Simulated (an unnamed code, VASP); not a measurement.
## Na4CaGaP3O12 in VASP and in the unnamed code

```
CELL_PARAMETERS angstrom
4.61111 2.66222 7.30691
-4.61111 2.66222 7.30691
0.00000 -5.32445 7.30691
ATOMIC_POSITIONS crystal
Na 0.88577 0.61583 0.24401
Na 0.61583 0.24401 0.88577
Na 0.24401 0.88577 0.61583
Na 0.38577 0.74401 0.11583
Na 0.74401 0.11583 0.38577
Na 0.11583 0.38577 0.74401
Na 0.50137 0.50137 0.50137
Na 0.00137 0.00137 0.00137
Ca 0.34898 0.34898 0.34898
Ca 0.84898 0.84898 0.84898
Ga 0.64972 0.64972 0.64972
Ga 0.14972 0.14972 0.14972
P 0.54316 0.94289 0.26537
P 0.94289 0.26537 0.54316
P 0.26537 0.54316 0.94289
P 0.04316 0.76537 0.44289
P 0.76537 0.44289 0.04316
P 0.44289 0.04316 0.76537
O 0.53039 0.09960 0.29739
O 0.09960 0.29739 0.53039
O 0.29739 0.53039 0.09960
O 0.03039 0.79739 0.59960
O 0.79739 0.59960 0.03039
O 0.59960 0.03039 0.79739
O 0.48029 0.87125 0.72974
O 0.87125 0.72974 0.48029
O 0.72974 0.48029 0.87125
O 0.98029 0.22974 0.37125
O 0.22974 0.37125 0.98029
O 0.37125 0.98029 0.22974
O 0.40741 0.21670 0.61027
O 0.21670 0.61027 0.40741
O 0.61027 0.40741 0.21670
O 0.90741 0.11027 0.71670
O 0.11027 0.71670 0.90741
O 0.71670 0.90741 0.11027
O 0.55319 0.77063 0.43604
O 0.77063 0.43604 0.55319
O 0.43604 0.55319 0.77063
O 0.05319 0.93604 0.27063
O 0.93604 0.27063 0.05319
O 0.27063 0.05319 0.93604
```

Alike in both runs: task electric field gradients; functional r2SCAN; k mesh 3 × 3 × 3; occupations fermi-dirac, width 0.02 eV; no spin polarisation.

```csv
,VASP,unnamed code
version,VASP 6.6.1,unnamed code
potentials or method,"VASP PAW PBE potentials, release 64 (Na_pv, Ca_sv, Ga_d, P, O)","plane-wave PAW, scalar-relativistic"
plane-wave cutoff (eV),520,500
valence electrons in the cell,276,292
```

VASP gave:

* gap on the k mesh at the Fermi level (eV): 3.58
* pressure (GPa): -5.1
* traceless stress, the component that is largest in VASP (GPa): -0.21
* rms of the force components (eV/Å): 0.261
* size of Vzz on the site where it differs most (V/Å²): 25.3

Task: Estimate the unnamed code's values.

Result: gap on the k mesh at the Fermi level (eV): 3.60; pressure (GPa): -4.7; traceless stress, the component that is largest in VASP (GPa): -0.10; rms of the force components (eV/Å): 0.200; size of Vzz on the site where it differs most (V/Å²): 22.0.

VASP's potentials were made for PBE, not for r2SCAN. Atom by atom the forces differ by 0.066 eV/Å (rms over components). VASP's potentials hold 276 valence electrons a cell and the unnamed code's 292, so a difference there can come from the potentials and not from the codes.

Run times:

- unnamed code: 77 s of wall time on 1 thread of an AMD EPYC 9R45 (Zen 5), started by `dft run input.yaml --threads 1 --pin off --max-ram 2560MiB --backend cpu --events-out ev --progress --plain --runs-dir out`.

Each run was timed once on a host shared with other jobs, which can slow it. A time includes anything else that the run computed. The unnamed code was a development build. These times show the scale of the cost.
